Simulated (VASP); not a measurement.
Here is a VASP 6.6.1 calculation.

Contents of INCAR:

```
PREC     = Accurate       # precision mode
ENCUT    = 500            # plane-wave cutoff, eV
EDIFF    = 1E-7           # SCF threshold, eV
ISMEAR   = 0              # smearing method
SIGMA    = 0.1            # smearing width, eV
LREAL    = False          # projectors in reciprocal space
LASPH    = True           # aspherical terms in the spheres
NELM     = 120            # most SCF steps
ALGO     = Normal         # electronic algorithm
ISIF     = 3              # what is computed and relaxed
LWAVE    = False          # write WAVECAR
LCHARG   = False          # write CHGCAR
GGA      = PE             # functional
IBRION   = 2              # ionic algorithm
NSW      = 90             # ionic steps
EDIFFG   = -0.04          # ionic threshold
GGA_COMPAT= False        
NELMIN   = 4
```

KPOINTS

```
Automatic mesh
0
Gamma
  4 4 4
```

File POSCAR:

```
W3Au
1.0
    4.3786482456      0.0000000000      0.0000000000
    0.0000000000      4.3786482456      0.0000000000
    0.0000000000      0.0000000000      4.3786482456
W Au
3 1
Direct
    0.5000000000      0.0000000000      0.0000000000
    0.0000000000      0.5000000000      0.0000000000
    0.0000000000      0.0000000000      0.5000000000
    0.0000000000      0.0000000000      0.0000000000
```

Potentials or basis: VASP PAW PBE potentials, release 64 (W_sv, Au).

Command:

```console
$ cat potpaw_PBE.64/W_sv/POTCAR potpaw_PBE.64/Au/POTCAR > POTCAR
$ mpirun -np 1 vasp_std > vasp.out
```

Estimate the relaxed cell.

a = 4.896 Å, b = 4.896 Å, c = 4.896 Å, α = 90.00°, β = 90.00°, γ = 90.00°.

Predict the band gap on the k mesh.

zero (an odd number of electrons rules out a gap without spin polarisation).

Predict the relaxed volume.

29.33 Å³/atom.

Final structure:
```
W Au
1.0
     4.89556    0.00000    0.00000
     0.00000    4.89556    0.00000
     0.00000    0.00000    4.89556
W Au
3 1
Cartesian
  2.4478 4.8956 0.0000
  0.0000 2.4478 0.0000
  0.0000 0.0000 2.4478
  0.0000 4.8956 0.0000
```

Caveat: the volume moved by over 15 % at a fixed basis, so the end points are rough; spin-orbit coupling is left out, which moves the levels of the heavy elements.

The PBE cell relaxation behind this (4 atoms in its input) took 5 min of wall time on one MPI rank of Intel Xeon 8481C. The host was shared with other jobs, which can slow a run.
